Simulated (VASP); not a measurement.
# AlAu (R3m) in VASP: further runs

AlAu is run at these levels: r2SCAN; tasks: electric field gradients.

Program: VASP 6.6.1. These are calculated values, not measurements. Logs are shortened: lines on timing, memory, paths and dates and some standing lists are left out, and cuts for length are marked.

## 1. The cell of the first run

The structure is trigonal, space group R3m (No. 160). Conventional cell: a = 4.559 Å, b = 4.559 Å, c = 5.584 Å, α = 90.00°, β = 90.00°, γ = 120.00°. Within 3.3 Å of Al (site symmetry 3m) lie 8 Au at 2.51 to 3.07 Å and 6 Al at 3.22 Å. Within 3.3 Å of Au (site symmetry 3m) lie 8 Al at 2.51 to 3.07 Å and 6 Au at 3.22 Å.

## 2. Electric field gradients, r2SCAN (shortest bond scaled by 1.1)

File POSCAR:

```
AlAu
1.0
    3.2239420000      0.0000000000      0.0000000000
    0.0000000000      3.2239420000      0.0000000000
    0.0000000000      0.0000000000      3.2239420000
Al Au
1 1
Direct
    0.0250000000      0.0250000000      0.0250000000
    0.4750000000      0.4750000000      0.4750000000
```

File INCAR.step1:

```
  PREC = Accurate
  ENCUT = 520
  ISMEAR = -1
  SIGMA = 0.05
  LREAL = F
  LASPH = T
  NELM = 60
  NBANDS = 14
  GGA = PE
  ALGO = Normal
  EDIFF = 1E-4
  LWAVE = T
  LCHARG = F
```

File INCAR.step2:

```
  PREC = Accurate
  ENCUT = 520
  EDIFF = 1E-8
  ISMEAR = -1
  SIGMA = 0.05
  LREAL = F
  LASPH = T
  NELM = 60
  ALGO = Normal
  ISIF = 2
  LWAVE = F
  LCHARG = F
  METAGGA = R2SCAN
  LMIXTAU = T
  LEFG = T
  NBANDS = 14
  ISTART = 1
```

File KPOINTS:

```
Automatic mesh
0
Gamma
  9 9 9
```

Potentials or basis: VASP PAW PBE potentials, release 64 (Al, Au).

Started as:

```bash
> cat potpaw_PBE.64/Al/POTCAR potpaw_PBE.64/Au/POTCAR > POTCAR
> cp INCAR.step1 INCAR
> mpirun -np 1 vasp_std > vasp.out
> cp INCAR.step2 INCAR
> mpirun -np 1 vasp_std > vasp.out
```

OUTCAR:

```text
PREC = Accurate
   ENCUT = 520
   EDIFF = 1E-8
   ISMEAR = -1
   LREAL = F
   LASPH = T
   NELM = 60
   ISIF = 2
   METAGGA = R2SCAN
   ISTART = 1

 ion  position               nearest neighbor table
   1  0.025  0.025  0.025-   2 2.51   2 2.71   2 2.71   2 2.71   2 2.90   2 2.90   2 2.90   2 3.07

   2  0.475  0.475  0.475-   1 2.51   1 2.71   1 2.71   1 2.71   1 2.90   1 2.90   1 2.90   1 3.07

  LATTYP: Found a simple cubic cell.
 ALAT       =     3.2239420000

  Lattice vectors:

 A1 = (   3.2239420000,   0.0000000000,   0.0000000000)
 A2 = (   0.0000000000,   3.2239420000,   0.0000000000)
 A3 = (   0.0000000000,   0.0000000000,   3.2239420000)

Analysis of symmetry for initial positions (statically):
=====================================================================
 Subroutine PRICEL returns:
 Original cell was already a primitive cell.

 Routine SETGRP: Setting up the symmetry group for a
 simple cubic supercell.

 Subroutine GETGRP returns: Found  6 space group operations
 (whereof  6 operations were pure point group operations)
 out of a pool of 48 trial point group operations.

The static configuration has the point symmetry C_3v.

Analysis of symmetry for dynamics (positions and initial velocities):
=====================================================================
 Subroutine PRICEL returns:
 Original cell was already a primitive cell.

 Routine SETGRP: Setting up the symmetry group for a
 simple cubic supercell.

 Subroutine GETGRP returns: Found  6 space group operations
 (whereof  6 operations were pure point group operations)
 out of a pool of 48 trial point group operations.

The dynamic configuration has the point symmetry C_3v.

 Subroutine INISYM returns: Found  6 space group operations
 (whereof  6 operations are pure point group operations),
 and found     1 'primitive' translations

----------------------------------------------------------------------------------------

                                     Primitive cell

  volume of cell :      33.5090

  direct lattice vectors                    reciprocal lattice vectors
     3.223942000  0.000000000  0.000000000     0.310179277  0.000000000  0.000000000
     0.000000000  3.223942000  0.000000000     0.000000000  0.310179277  0.000000000
     0.000000000  0.000000000  3.223942000     0.000000000  0.000000000  0.310179277

  length of vectors
     3.223942000  3.223942000  3.223942000     0.310179277  0.310179277  0.310179277

  position of ions in fractional coordinates (direct lattice)
     0.025000000  0.025000000  0.025000000
     0.475000000  0.475000000  0.475000000

  ion indices of the primitive-cell ions
   primitive index   ion index
                 1           1
                 2           2

----------------------------------------------------------------------------------------

 KPOINTS: Automatic mesh

Automatic generation of k-mesh.
 Grid dimensions read from file:
 generate k-points for:    9    9    9

 Generating k-lattice:

  Cartesian coordinates                     Fractional coordinates (reciprocal lattice)
     0.034464364  0.000000000  0.000000000     0.111111111  0.000000000  0.000000000
     0.000000000  0.034464364  0.000000000     0.000000000  0.111111111  0.000000000
     0.000000000  0.000000000  0.034464364     0.000000000  0.000000000  0.111111111

  Length of vectors
     0.034464364  0.034464364  0.034464364

  Shift w.r.t. Gamma in fractional coordinates (k-lattice)
     0.000000000  0.000000000  0.000000000

 Subroutine IBZKPT returns following result:
 ===========================================

 Found     85 irreducible k-points:

 Following reciprocal coordinates:
            Coordinates               Weight
  0.000000  0.000000  0.000000      1.000000
  0.111111  0.000000  0.000000      6.000000
  0.222222  0.000000  0.000000      6.000000
  0.333333  0.000000  0.000000      6.000000
  0.444444  0.000000  0.000000      6.000000
  0.111111  0.111111  0.000000      6.000000
[... 16 lines left out ...]
 -0.333333  0.444444  0.000000     12.000000
  0.444444  0.444444  0.000000      6.000000
 [... further k-points ...]
   k-points           NKPTS =     85   k-points in BZ     NKDIM =     85   number of bands    NBANDS=     14
   number of dos      NEDOS =    301   number of ions     NIONS =      2
   total plane-waves  NPLWV =  13824
   dimension x,y,z NGX =    24 NGY =   24 NGZ =   24
   dimension x,y,z NGXF=    48 NGYF=   48 NGZF=   48
   ions per type =               1   1
   NGX,Y,Z   is equivalent  to a cutoff of  12.38, 12.38, 12.38 a.u.
   NGXF,Y,Z  is equivalent  to a cutoff of  24.75, 24.75, 24.75 a.u.
 SYSTEM =  unknown system
   PREC   = accura    normal or accurate (medium, high low for compatibility)
   ISTART =      1    job   : 0-new  1-cont  2-samecut
   ICHARG =      0    charge: 1-file 2-atom 10-const
   ISPIN  =      1    spin polarized calculation?
   LNONCOLLINEAR =      F non collinear calculations
   LSORBIT =      F    spin-orbit coupling
   LASPH  =      T    aspherical Exc in radial PAW
   ENCUT  =  520.0 eV  38.22 Ry    6.18 a.u.   5.99  5.99  5.99*2*pi/ulx,y,z
   NELM   =     60;   NELMIN=  2; NELMDL=  0     # of ELM steps
   EDIFF  = 0.1E-07   stopping-criterion for ELM
   LREAL  =      F    real-space projection
   EDIFFG = 0.1E-06   stopping-criterion for IOM
   NSW    =      0    number of steps for IOM
   IBRION =     -1    ionic relax: 0-MD 1-quasi-New 2-CG
   NFREE  =      0    steps in history (QN), initial steepest desc. (CG)
   ISIF   =      2    stress and relaxation
   ISYM   =      2    0-nonsym 1-usesym 2-fastsym
   POTIM  = 0.5000    time-step for ionic-motion
   TEBEG  =    0.0;   TEEND  =   0.0 temperature during run
   PSTRESS=    0.0 pullay stress
   NELECT =      14.0000    total number of electrons
   NUPDOWN=      -1.0000    fix difference up-down
   EMIN   =  10.00;   EMAX   =-10.00  energy-range for DOS
   EFERMI =   0.00;   METHOD = LEGACY
   ISMEAR =    -1;   SIGMA  =   0.05  broadening in eV -4-tet -1-fermi 0-gaus
   EFERMI_NEDOS =   21; number of points for ismear=-14 and -15
   IALGO  =     38    algorithm
   IMIX   =      4    mixing-type and parameters
     AMIX     =   0.40;   BMIX     =  1.00
     AMIX_MAG =   1.60;   BMIX_MAG =  1.00
  volume/ion in A,a.u.               =      16.75       113.06
  Fermi-wavevector in a.u.,A,eV,Ry     =   1.223856  2.312752 20.379123  1.497823
  Thomas-Fermi vector in A             =   2.358952
   LORBIT       =      0    0 simple, 1 ext, 2 COOP (PROOUT), +10 PAW based schemes
   METAGGA = R2SCAN    functional components
   LHFCALC =     F    Hartree Fock is set to
   AEXX    =    0.0000 exact exchange contribution
   IVDW    =     0    specifies the selected vdW correction
   LEPSILON=     F    determine dielectric tensor
   LRPA    =     F    only Hartree local field effects (RPA)
 non-spin polarized calculation
  energy-cutoff  :      520.00
  volume of cell :       33.51
 maximum number of plane-waves:       925
   NGX = 11   NGY = 11   NGZ = 11

 number of electron      14.0000000 magnetization

 Free energy of the ion-electron system (eV)
  ---------------------------------------------------
  ext. energy  EPLUGINS =         0.00000000
  ---------------------------------------------------
  free energy    TOTEN  =       -57.71333095 eV

  energy without entropy =      -57.70848293  energy(sigma->0) =      -57.71090694

 E-fermi :   9.5491     XC(G=0): -12.4268

 val. band max:        9.5429633884   @ k =  -0.3333   0.3333   0.1111
 cond. band min:       9.5838036003   @ k =  -0.1111   0.3333   0.3333
 fundamental gap:      0.0408402119
 Fermi energy:         9.5490661828

 k-point     1 :       0.0000    0.0000    0.0000
  band No.  band energies     occupation
      1      -2.4261      2.00000
      2       2.4916      2.00000
      3       2.4916      2.00000
      4       4.3694      2.00000
      5       4.5079      2.00000
      6       4.5079      2.00000
      7      12.6165      0.00000
      8      12.6165      0.00000
      9      12.6603      0.00000
     10      16.8619      0.00000
     11      17.2201      0.00000
     12      17.2201      0.00000
     13      25.8334      0.00000
     14      25.8334      0.00000

 k-point     2 :       0.1111    0.0000    0.0000
  band No.  band energies     occupation
      1      -2.2146      2.00000
      2       2.5322      2.00000
      3       2.5684      2.00000
      4       4.2714      2.00000
      5       4.3821      2.00000
      6       4.4977      2.00000
      7      11.1207      0.00000
      8      12.9419      0.00000
      9      13.0271      0.00000
     10      17.0134      0.00000
     11      17.0804      0.00000
     12      18.8329      0.00000
     13      24.8182      0.00000
     14      25.0389      0.00000

 k-point     3 :       0.2222    0.0000    0.0000
  band No.  band energies     occupation
      1      -1.5995      2.00000
      2       2.6378      2.00000
      3       2.7252      2.00000
      4       4.0054      2.00000
      5       4.0889      2.00000
      6       4.5180      2.00000
      7       8.8722      2.00000
      8      13.8318      0.00000
      9      13.8914      0.00000
     10      16.5042      0.00000
     11      17.3863      0.00000
     12      21.8131      0.00000
     13      22.8083      0.00000
     14      22.9212      0.00000
[... 324 lines left out ...]
 k-point    23 :      -0.3333    0.4444    0.0000
  band No.  band energies     occupation
      1       1.1392      2.00000
      2       2.2183      2.00000
      3       3.6938      2.00000
      4       3.7979      2.00000
      5       4.0709      2.00000
      6       4.8297      2.00000
      7       6.4684      2.00000
      8      10.0280      0.00014
      9      12.0347      0.00000
     10      17.4665      0.00000
     11      19.1743      0.00000
     12      20.4389      0.00000
     13      21.5759      0.00000
     14      23.6491      0.00000

 k-point    24 :       0.4444    0.4444    0.0000
  band No.  band energies     occupation
      1       1.0755      2.00000
      2       2.5166      2.00000
      3       3.7049      2.00000
      4       3.7922      2.00000
      5       4.8980      2.00000
      6       5.3125      2.00000
      7       6.3388      2.00000
      8       8.6695      2.00000
      9      10.7524      0.00000
     10      17.5374      0.00000
     11      20.1084      0.00000
     12      20.9416      0.00000
     13      22.0240      0.00000
     14      22.7855      0.00000

 [... further k-points ...]
[... 5 lines left out ...]
  --------------------------------------------------------------------------------------
  -------------------------------------------------------------------------------------
  Total       -0.4466331     -0.4466331     -0.4466331      0.4752595      0.4752595      0.4752595
  in kB      -21.3550121    -21.3550121    -21.3550121     22.7237339     22.7237339     22.7237339
  external PRESSURE =     -21.3550121 kB  Pullay stress =       0.0000000 kB

 VOLUME and BASIS-vectors are now :
 -----------------------------------------------------------------------------
  energy-cutoff  :      520.00
  volume of cell :       33.51
      direct lattice vectors                 reciprocal lattice vectors
     3.223942000  0.000000000  0.000000000     0.310179277  0.000000000  0.000000000
     0.000000000  3.223942000  0.000000000     0.000000000  0.310179277  0.000000000
     0.000000000  0.000000000  3.223942000     0.000000000  0.000000000  0.310179277

 POSITION                                       TOTAL-FORCE (eV/Angst)
 -----------------------------------------------------------------------------------
      0.08060      0.08060      0.08060        -0.367724     -0.367724     -0.367724
      1.53137      1.53137      1.53137         0.367724      0.367724      0.367724
 -----------------------------------------------------------------------------------
    total drift:                                0.000030      0.000030      0.000031

  FREE ENERGIE OF THE ION-ELECTRON SYSTEM (eV)
  ---------------------------------------------------
  free  energy   TOTEN  =       -57.7133309455 eV

  energy  without entropy=      -57.7084829334  energy(sigma->0) =      -57.71090694

 Electric field gradients (V/A^2)
---------------------------------------------------------------------
 ion       V_xx      V_yy      V_zz      V_xy      V_xz      V_yz
---------------------------------------------------------------------
   1      -0.000    -0.000     0.000    -2.908    -2.908    -2.908
   2      -0.000    -0.000    -0.000    -1.800    -1.800    -1.800
---------------------------------------------------------------------

 Electric field gradients after diagonalization (V/A^2)
 (convention: |V_zz| > |V_xx| > |V_yy|)
----------------------------------------------------------------------
 ion       V_xx      V_yy      V_zz     asymmetry (V_yy - V_xx)/ V_zz
----------------------------------------------------------------------
   1       2.908     2.908    -5.815       0.000
   2       1.800     1.800    -3.600       0.000
----------------------------------------------------------------------

           NMR quadrupolar parameters

 Cq : quadrupolar parameter    Cq=e*Q*V_zz/h
 eta: asymmetry parameters     (V_yy - V_xx)/ V_zz
 Q  : nuclear electric quadrupole moment in mb (millibarn)
----------------------------------------------------------------------
 ion       Cq(MHz)       eta       Q (mb)
----------------------------------------------------------------------
   1      -0.014       0.000       1.000
   2      -0.009       0.000       1.000
----------------------------------------------------------------------
```

It took 37 s on 1 thread of Intel Xeon 6975P-C (Granite Rapids), shared host; peak memory 0.17 GiB.

Results:

```
Free energy            : -57.7133 eV
Pressure               : -2.1 GPa
Largest force          : 0.637 eV/Å
Band gap on the k mesh : zero (band 7 reaches 12.62 eV, above the bottom of band 8 at 8.62 eV)
```

Forces in eV/Å, atoms in the order of the input:
```
Al  -0.368 -0.368 -0.368
Au   0.368  0.368  0.368
```

Stress tensor (GPa, compression positive):
```
-2.14  2.27  2.27
 2.27 -2.14  2.27
 2.27  2.27 -2.14
```

Electric field gradients, principal values (V/Å²):
| atom | least | middle | greatest (by size) |
| --- | --- | --- | --- |
| 1 Al | 2.908 | 2.908 | -5.815 |
| 2 Au | 1.800 | 1.800 | -3.600 |

Caveat: the cell differs from its parent crystal (shortest bond scaled by 1.1); without QUAD_EFG the Cq values of the log hold for a quadrupole moment of 1 mb, not for the nuclei; the PAW data sets were made with another functional, which shifts forces and pressure a little; spin-orbit coupling is left out, which moves the levels of the heavy elements.

(Part 1 of 3 ends here.)
